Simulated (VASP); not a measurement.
# As4Se (P4/nbm) in VASP: single point with PBE

Aim: the single point of As4Se with PBE.

Program: VASP 6.6.1. These are calculated values, not measurements. Logs are shortened: lines on timing, memory, paths and dates and some standing lists are left out, and cuts for length are marked.

**1. The cell of the first run**

It takes space group P4/nbm (No. 125, tetragonal). Conventional cell: a = 7.151 Å, b = 7.151 Å, c = 4.434 Å, α = 90.00°, β = 90.00°, γ = 90.00°. Within 3.2 Å of As (site symmetry m) lie 4 As at 2.45 to 3.06 Å and 2 Se at 3.11 Å. Se (site symmetry 422) has 16 As at 3.11 to 3.99 Å within 4.1 Å.

The cell was generated, and may not be a known phase.

**2. Single point, PBE**

INCAR reads:

```
PREC = Accurate
ENCUT = 500
EDIFF = 1E-6
ISMEAR = 0
SIGMA = 0.2
LREAL = F
LASPH = T
NELM = 120
ALGO = Normal
ISIF = 2
LWAVE = F
LCHARG = F
GGA = PE
NBANDS = 37
GGA_COMPAT = F
```

KPOINTS reads:

```
Automatic mesh
0
Gamma
  3 3 3
```

POSCAR reads:

```
As4Se
1.0
    7.1514477645      0.0000000000      0.0000000000
    0.0000000000      7.1514477645      0.0000000000
    0.0000000000      0.0000000000      4.4339944504
As Se
8 2
Direct
    0.6514724207      0.8485275793      0.3397649732
    0.8485275793      0.3485275793      0.3397649732
    0.1514724207      0.3485275793      0.6602350268
    0.8485275793      0.6514724207      0.6602350268
    0.6514724207      0.1514724207      0.6602350268
    0.3485275793      0.8485275793      0.6602350268
    0.3485275793      0.1514724207      0.3397649732
    0.1514724207      0.6514724207      0.3397649732
    0.5000000000      0.5000000000      0.0000000000
    0.0000000000      0.0000000000      0.0000000000
```

Potentials or basis: VASP PAW PBE potentials, release 64 (As, Se).

Started as:

```bash
cat potpaw_PBE.64/As/POTCAR potpaw_PBE.64/Se/POTCAR > POTCAR
mpirun -np 1 vasp_std > vasp.out
```

OUTCAR:

```text
PREC = Accurate
   ENCUT = 500
   EDIFF = 1E-6
   ISMEAR = 0
   LREAL = F
   LASPH = T
   NELM = 120
   ISIF = 2
   GGA = PE

 ion  position               nearest neighbor table
   1  0.651  0.849  0.340-   4 2.45   5 2.59   6 2.59
   2  0.849  0.349  0.340-   5 2.45   4 2.59   3 2.59
   3  0.151  0.349  0.660-   7 2.45   2 2.59   8 2.59
   4  0.849  0.651  0.660-   1 2.45   2 2.59   8 2.59
   5  0.651  0.151  0.660-   2 2.45   1 2.59   7 2.59
   6  0.349  0.849  0.660-   8 2.45   7 2.59   1 2.59
   7  0.349  0.151  0.340-   3 2.45   5 2.59   6 2.59
   8  0.151  0.651  0.340-   6 2.45   4 2.59   3 2.59
   9  0.500  0.500  0.000-
  10  0.000  0.000  0.000-

  LATTYP: Found a simple tetragonal cell.
 ALAT       =     7.1514477645
 C/A-ratio  =     0.6200135408

  Lattice vectors:

 A1 = (   7.1514477645,   0.0000000000,   0.0000000000)
 A2 = (   0.0000000000,   7.1514477645,   0.0000000000)
 A3 = (   0.0000000000,   0.0000000000,   4.4339944504)

Analysis of symmetry for initial positions (statically):
=====================================================================
 Subroutine PRICEL returns:
 Original cell was already a primitive cell.

 Routine SETGRP: Setting up the symmetry group for a
 simple tetragonal supercell.

 Subroutine GETGRP returns: Found 16 space group operations
 (whereof  8 operations were pure point group operations)
 out of a pool of 16 trial point group operations.

The static configuration has the point symmetry D_4 .
 The point group associated with its full space group is D_4h.

Analysis of symmetry for dynamics (positions and initial velocities):
=====================================================================
 Subroutine PRICEL returns:
 Original cell was already a primitive cell.

 Routine SETGRP: Setting up the symmetry group for a
 simple tetragonal supercell.

 Subroutine GETGRP returns: Found 16 space group operations
 (whereof  8 operations were pure point group operations)
 out of a pool of 16 trial point group operations.

The dynamic configuration has the point symmetry D_4 .
 The point group associated with its full space group is D_4h.

 Subroutine INISYM returns: Found 16 space group operations
 (whereof  8 operations are pure point group operations),
 and found     1 'primitive' translations

----------------------------------------------------------------------------------------

                                     Primitive cell

  volume of cell :     226.7687

  direct lattice vectors                    reciprocal lattice vectors
     7.151447765  0.000000000  0.000000000     0.139831826  0.000000000  0.000000000
     0.000000000  7.151447765  0.000000000     0.000000000  0.139831826  0.000000000
     0.000000000  0.000000000  4.433994450     0.000000000  0.000000000  0.225530278

  length of vectors
     7.151447765  7.151447765  4.433994450     0.139831826  0.139831826  0.225530278

  position of ions in fractional coordinates (direct lattice)
     0.651472421  0.848527579  0.339764973
     0.848527579  0.348527579  0.339764973
     0.151472421  0.348527579  0.660235027
     0.848527579  0.651472421  0.660235027
     0.651472421  0.151472421  0.660235027
     0.348527579  0.848527579  0.660235027
     0.348527579  0.151472421  0.339764973
     0.151472421  0.651472421  0.339764973
     0.500000000  0.500000000  0.000000000
     0.000000000  0.000000000  0.000000000

  ion indices of the primitive-cell ions
   primitive index   ion index
                 1           1
                 2           2
                 3           3
                 4           4
                 5           5
                 6           6
                 7           7
                 8           8
                 9           9
                10          10

----------------------------------------------------------------------------------------

 KPOINTS: Automatic mesh

Automatic generation of k-mesh.
 Grid dimensions read from file:
 generate k-points for:    3    3    3

 Generating k-lattice:

  Cartesian coordinates                     Fractional coordinates (reciprocal lattice)
     0.046610609  0.000000000  0.000000000     0.333333333  0.000000000  0.000000000
     0.000000000  0.046610609  0.000000000     0.000000000  0.333333333  0.000000000
     0.000000000  0.000000000  0.075176759     0.000000000  0.000000000  0.333333333

  Length of vectors
     0.046610609  0.046610609  0.075176759

  Shift w.r.t. Gamma in fractional coordinates (k-lattice)
     0.000000000  0.000000000  0.000000000

 Subroutine IBZKPT returns following result:
 ===========================================

 Found      6 irreducible k-points:

 Following reciprocal coordinates:
            Coordinates               Weight
  0.000000  0.000000  0.000000      1.000000
  0.333333  0.000000  0.000000      4.000000
  0.333333  0.333333  0.000000      4.000000
  0.000000  0.000000  0.333333      2.000000
  0.333333  0.000000  0.333333      8.000000
  0.333333  0.333333  0.333333      8.000000
   k-points           NKPTS =      6   k-points in BZ     NKDIM =      6   number of bands    NBANDS=     37
   number of dos      NEDOS =    301   number of ions     NIONS =     10
   total plane-waves  NPLWV =  93312
   dimension x,y,z NGX =    54 NGY =   54 NGZ =   32
   dimension x,y,z NGXF=   108 NGYF=  108 NGZF=   64
   ions per type =               8   2
   NGX,Y,Z   is equivalent  to a cutoff of  12.55, 12.55, 12.00 a.u.
   NGXF,Y,Z  is equivalent  to a cutoff of  25.11, 25.11, 24.00 a.u.
 SYSTEM =  unknown system
   PREC   = accura    normal or accurate (medium, high low for compatibility)
   ISTART =      0    job   : 0-new  1-cont  2-samecut
   ICHARG =      2    charge: 1-file 2-atom 10-const
   ISPIN  =      1    spin polarized calculation?
   LNONCOLLINEAR =      F non collinear calculations
   LSORBIT =      F    spin-orbit coupling
   LASPH  =      T    aspherical Exc in radial PAW
   ENCUT  =  500.0 eV  36.75 Ry    6.06 a.u.  13.04 13.04  8.08*2*pi/ulx,y,z
   NELM   =    120;   NELMIN=  2; NELMDL= -5     # of ELM steps
   EDIFF  = 0.1E-05   stopping-criterion for ELM
   LREAL  =      F    real-space projection
   EDIFFG = 0.1E-04   stopping-criterion for IOM
   NSW    =      0    number of steps for IOM
   IBRION =     -1    ionic relax: 0-MD 1-quasi-New 2-CG
   NFREE  =      0    steps in history (QN), initial steepest desc. (CG)
   ISIF   =      2    stress and relaxation
   ISYM   =      2    0-nonsym 1-usesym 2-fastsym
   POTIM  = 0.5000    time-step for ionic-motion
   TEBEG  =    0.0;   TEEND  =   0.0 temperature during run
   PSTRESS=    0.0 pullay stress
   NELECT =      52.0000    total number of electrons
   NUPDOWN=      -1.0000    fix difference up-down
   EMIN   =  10.00;   EMAX   =-10.00  energy-range for DOS
   EFERMI =   0.00;   METHOD = LEGACY
   ISMEAR =     0;   SIGMA  =   0.20  broadening in eV -4-tet -1-fermi 0-gaus
   EFERMI_NEDOS =   21; number of points for ismear=-14 and -15
   IALGO  =     38    algorithm
   IMIX   =      4    mixing-type and parameters
     AMIX     =   0.40;   BMIX     =  1.00
     AMIX_MAG =   1.60;   BMIX_MAG =  1.00
  volume/ion in A,a.u.               =      22.68       153.03
  Fermi-wavevector in a.u.,A,eV,Ry     =   1.002032  1.893566 13.661176  1.004068
  Thomas-Fermi vector in A             =   2.134493
   LORBIT       =      0    0 simple, 1 ext, 2 COOP (PROOUT), +10 PAW based schemes
   GGA     = PE    functional components
   LHFCALC =     F    Hartree Fock is set to
   AEXX    =    0.0000 exact exchange contribution
   IVDW    =     0    specifies the selected vdW correction
   LEPSILON=     F    determine dielectric tensor
   LRPA    =     F    only Hartree local field effects (RPA)
 non-spin polarized calculation
 Gauss-broadening in eV      SIGMA  =   0.20
  energy-cutoff  :      500.00
  volume of cell :      226.77
 maximum number of plane-waves:      5767
 NGX is ok and might be reduce to    54

 number of electron      52.0000002 magnetization

 Free energy of the ion-electron system (eV)
  ---------------------------------------------------
  ext. energy  EPLUGINS =         0.00000000
  ---------------------------------------------------
  free energy    TOTEN  =       -42.26890873 eV

  energy without entropy =      -42.11023022  energy(sigma->0) =      -42.18956948

 E-fermi :   4.1383     XC(G=0):  -9.7939

 val. band max:        4.1004773909   @ k =   0.3333   0.0000   0.3333
 cond. band min:       4.1808577240   @ k =   0.0000   0.0000   0.3333
 fundamental gap:      0.0803803331
 Fermi energy:         4.1382826528

 k-point     1 :       0.0000    0.0000    0.0000
  band No.  band energies     occupation
      1     -10.1991      2.00000
      2      -8.2880      2.00000
      3      -7.9311      2.00000
      4      -7.6313      2.00000
      5      -7.6313      2.00000
      6      -7.5645      2.00000
[... 29 lines left out ...]
     36       7.9759      0.00000
     37       8.0516      0.00000

 k-point     2 :       0.3333    0.0000    0.0000
  band No.  band energies     occupation
      1      -9.9267      2.00000
      2      -9.1332      2.00000
      3      -8.0410      2.00000
      4      -7.7405      2.00000
      5      -7.3681      2.00000
      6      -6.6294      2.00000
[... 29 lines left out ...]
     36       7.7897      0.00000
     37       7.9617      0.00000

 k-point     3 :       0.3333    0.3333    0.0000
  band No.  band energies     occupation
      1      -9.6635      2.00000
      2      -8.9774      2.00000
      3      -8.8112      2.00000
      4      -8.2500      2.00000
      5      -6.8605      2.00000
      6      -6.6375      2.00000
[... 29 lines left out ...]
     36       7.9223      0.00000
     37       7.9907      0.00000

 k-point     4 :       0.0000    0.0000    0.3333
  band No.  band energies     occupation
      1      -9.7194      2.00000
      2      -8.1667      2.00000
      3      -8.1383      2.00000
      4      -7.7099      2.00000
      5      -7.3480      2.00000
      6      -7.3480      2.00000
[... 29 lines left out ...]
     36       8.5997      0.00000
     37       8.6025      0.00000

 k-point     5 :       0.3333    0.0000    0.3333
  band No.  band energies     occupation
      1      -9.4655      2.00000
      2      -8.7410      2.00000
      3      -8.1182      2.00000
      4      -8.0855      2.00000
      5      -7.0963      2.00000
      6      -6.4190      2.00000
[... 29 lines left out ...]
     36       8.3936      0.00000
     37       8.5351      0.00000

 k-point     6 :       0.3333    0.3333    0.3333
  band No.  band energies     occupation
      1      -9.2352      2.00000
      2      -8.7055      2.00000
      3      -8.4386      2.00000
      4      -8.2279      2.00000
      5      -7.1497      2.00000
      6      -6.8644      2.00000
[... 29 lines left out ...]
     36       8.4791      0.00000
     37       8.7374      0.00000

------------------------ aborting loop because EDIFF is reached ----------------------------------------

  FORCE on cell =-STRESS in cart. coord.  units (eV):
  Direction    XX          YY          ZZ          XY          YZ          ZX
  --------------------------------------------------------------------------------------
  -------------------------------------------------------------------------------------
  Total        0.4017020      0.4017020      0.0266752      0.0000000      0.0000000     -0.0000000
  in kB        2.8381247      2.8381247      0.1884670      0.0000000      0.0000000     -0.0000000
  external PRESSURE =       1.9549054 kB  Pullay stress =       0.0000000 kB

 VOLUME and BASIS-vectors are now :
 -----------------------------------------------------------------------------
  energy-cutoff  :      500.00
  volume of cell :      226.77
      direct lattice vectors                 reciprocal lattice vectors
     7.151447765  0.000000000  0.000000000     0.139831826  0.000000000  0.000000000
     0.000000000  7.151447765  0.000000000     0.000000000  0.139831826  0.000000000
     0.000000000  0.000000000  4.433994450     0.000000000  0.000000000  0.225530278

 POSITION                                       TOTAL-FORCE (eV/Angst)
 -----------------------------------------------------------------------------------
      4.65897      6.06820      1.50652         0.007610     -0.007610     -0.025656
      6.06820      2.49248      1.50652        -0.007610     -0.007610     -0.025656
      1.08325      2.49248      2.92748         0.007610     -0.007610      0.025656
      6.06820      4.65897      2.92748        -0.007610      0.007610      0.025656
      4.65897      1.08325      2.92748         0.007610      0.007610      0.025656
      2.49248      6.06820      2.92748        -0.007610     -0.007610      0.025656
      2.49248      1.08325      1.50652        -0.007610      0.007610     -0.025656
      1.08325      4.65897      1.50652         0.007610      0.007610     -0.025656
      3.57572      3.57572      0.00000         0.000000     -0.000000      0.000000
      0.00000      0.00000      0.00000        -0.000000      0.000000      0.000000
 -----------------------------------------------------------------------------------
    total drift:                                0.000000      0.000000     -0.000000

  FREE ENERGIE OF THE ION-ELECTRON SYSTEM (eV)
  ---------------------------------------------------
  free  energy   TOTEN  =       -42.2689087331 eV

  energy  without entropy=      -42.1102302175  energy(sigma->0) =      -42.18956948
```

It took 77 s on 1 thread of Intel Xeon 8481C, shared host; peak memory 0.3 GiB.

Results:

* Free energy: -42.2689 eV
* Pressure: 0.2 GPa
* Largest force: 0.028 eV/Å
* Band gap on the k mesh: zero (bands 26 and 27 overlap by 0.45 eV)

Forces in eV/Å, atoms in the order of the input:
```
As   0.008 -0.008 -0.026
As  -0.008 -0.008 -0.026
As   0.008 -0.008  0.026
As  -0.008  0.008  0.026
As   0.008  0.008  0.026
As  -0.008 -0.008  0.026
As  -0.008  0.008 -0.026
As   0.008  0.008 -0.026
Se   0.000  0.000  0.000
Se   0.000  0.000  0.000
```

Caveat: the k points lie up to 0.47 Å⁻¹ apart.

The gap in the log of VASP goes by the Fermi energy; the results here count the filled bands.